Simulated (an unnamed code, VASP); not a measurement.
# Be: VASP beside the unnamed code

Contents of INCAR:

```
SYSTEM = Be
PREC = Accurate ; ENCUT = 520
EDIFF = 1E-6 ; ISMEAR = 0
SIGMA = 0.1 ; LREAL = .False.
LASPH = .True. ; NELM = 60
ALGO = Normal ; ISIF = 2
LWAVE = .False. ; LCHARG = .False.
GGA = PE ; NBANDS = 12
```

KPOINTS

```
regular mesh
0
Gamma
  12 12 18
  0 0 0
```

File POSCAR:

```
Be
1.0
    3.7035008302      0.0000000000      0.0000000000
    0.0000000000      3.7035008302      0.0000000000
    0.0000000000      0.0000000000      2.3917852032
Be
4
Direct
    0.3087313288      0.3087313288      0.0000000000
    0.6912686712      0.6912686712      0.0000000000
    0.1912686712      0.8087313288      0.5000000000
    0.8087313288      0.1912686712      0.5000000000
```

Input for the unnamed code:

```yaml
crystal:
  lattice:
    - [3.7035008302, 0.0, 0.0]
    - [0.0, 3.7035008302, 0.0]
    - [0.0, 0.0, 2.3917852032]
  atoms:
    - { symbol: Be, position: [0.3087313288, 0.3087313288, 0.0] }
    - { symbol: Be, position: [0.6912686712, 0.6912686712, 0.0] }
    - { symbol: Be, position: [0.1912686712, 0.8087313288, 0.5] }
    - { symbol: Be, position: [0.8087313288, 0.1912686712, 0.5] }
basis:
  ecutwfc: 420
kpoints:
  mp_grid: { grid: [12, 12, 18] }
hamiltonian:
  xc: pbe
scf:
  occupations: { method: gaussian, width: 0.1 }
output:
  forces: true
  stress: true
  eigenvalues: true
  populations: true
```

Alike in both runs: task single point; functional PBE; k mesh 12 × 12 × 18; occupations gaussian, width 0.1 eV; no spin polarisation.

```csv
,VASP,unnamed code
version,VASP 6.6.1,unnamed code
potentials or method,"VASP PAW PBE potentials, release 64 (Be)","scalar-relativistic, plane waves, PAW"
plane-wave cutoff (eV),520,420
valence electrons in the cell,8,8
```

VASP gave:

- gap on the k mesh at the Fermi level (eV): none
- pressure (GPa): -1.1
- traceless stress, the component that is largest in VASP (GPa): -13.70
- rms of the force components (eV/Å): 0.482

Question: Estimate the unnamed code's values.

Answer: gap on the k mesh at the Fermi level (eV): none; pressure (GPa): -1.2; traceless stress, the component that is largest in VASP (GPa): -13.67; rms of the force components (eV/Å): 0.479.

Atom by atom the forces differ by 0.003 eV/Å (rms over components). A gap of «none» marks a metal or a gap that the smearing closes.

Time and hardware:

|  | VASP | unnamed code |
| --- | --- | --- |
| wall time | not given | 15 s |
| run on | 1 core | 1 thread |
| processor | Intel Xeon Platinum 8259CL (Skylake/Cascade Lake) | not recorded |
| launch command | `mpirun -np 1 vasp_std > vasp.out` | `dft run input.yaml --threads 1 --pin off --max-ram 1331MiB --backend cpu --events-out ev --progress --plain --runs-dir out` |

Each run was timed once on a shared host, so it is rough. A run may also have computed things that aren't shown. The unnamed code was a development build.
